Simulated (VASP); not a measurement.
Write the native input for VASP 6.6.1 that does the following.

- Task: single point
- Functional: PBE
- Potentials or basis: VASP PAW PBE potentials, release 64 (Yb, Be)
- Cutoff: 520 eV
- k mesh: 10 × 10 × 10
- Occupations: gaussian, width 0.1 eV
- Spin: no spin polarisation
- Dipole correction: no
- Further INCAR settings: ALGO = Normal; EDIFF = 1e-07; NBANDS = 26

The structure of YbBe5 lies in POSCAR:

```
YbBe5
1.0
    0.0000000000      3.2630557526      3.2630557526
    3.2630557526      0.0000000000      3.2630557526
    3.2630557526      3.2630557526      0.0000000000
Yb Be
1 5
Direct
    0.0000000000      0.0000000000      0.0000000000
    0.7500000000      0.7500000000      0.7500000000
    0.3760750543      0.3760750543      0.8717748371
    0.3760750543      0.8717748371      0.3760750543
    0.3760750543      0.3760750543      0.3760750543
    0.8717748371      0.3760750543      0.3760750543
```

These files were run (other wordings do the same):

INCAR

```
SYSTEM = YbBe5
PREC = Accurate ; ENCUT = 520
EDIFF = 1E-7 ; ISMEAR = 0
SIGMA = 0.1 ; LREAL = .False.
LASPH = .True. ; NELM = 60
ALGO = Normal ; ISIF = 2
LWAVE = .False. ; LCHARG = .False.
GGA = PE ; NBANDS = 26
```

KPOINTS

```
regular mesh
0
Gamma
  10 10 10
  0 0 0
```

Potentials or basis: VASP PAW PBE potentials, release 64 (Yb, Be).

Launch:

```sh
$ cat potpaw_PBE.64/Yb/POTCAR potpaw_PBE.64/Be/POTCAR > POTCAR
$ mpirun -np 1 vasp_std > vasp.out
```

It gave:

```
Pressure               : 0.1 GPa
Band gap on the k mesh : zero (band 17 reaches 4.87 eV, above the bottom of band 18 at 4.08 eV)
```

Caveat: spin-orbit coupling is left out, which moves the levels of the heavy elements; without U or exact exchange the f levels are misplaced, which can close gaps and shift moments and volumes.

Run time: 5.2 min on 1 thread of Intel(R) Xeon(R) Platinum 8259CL CPU @ 2.50GHz (Skylake/Cascade Lake), with other jobs on the host, peak memory 0.26 GiB.
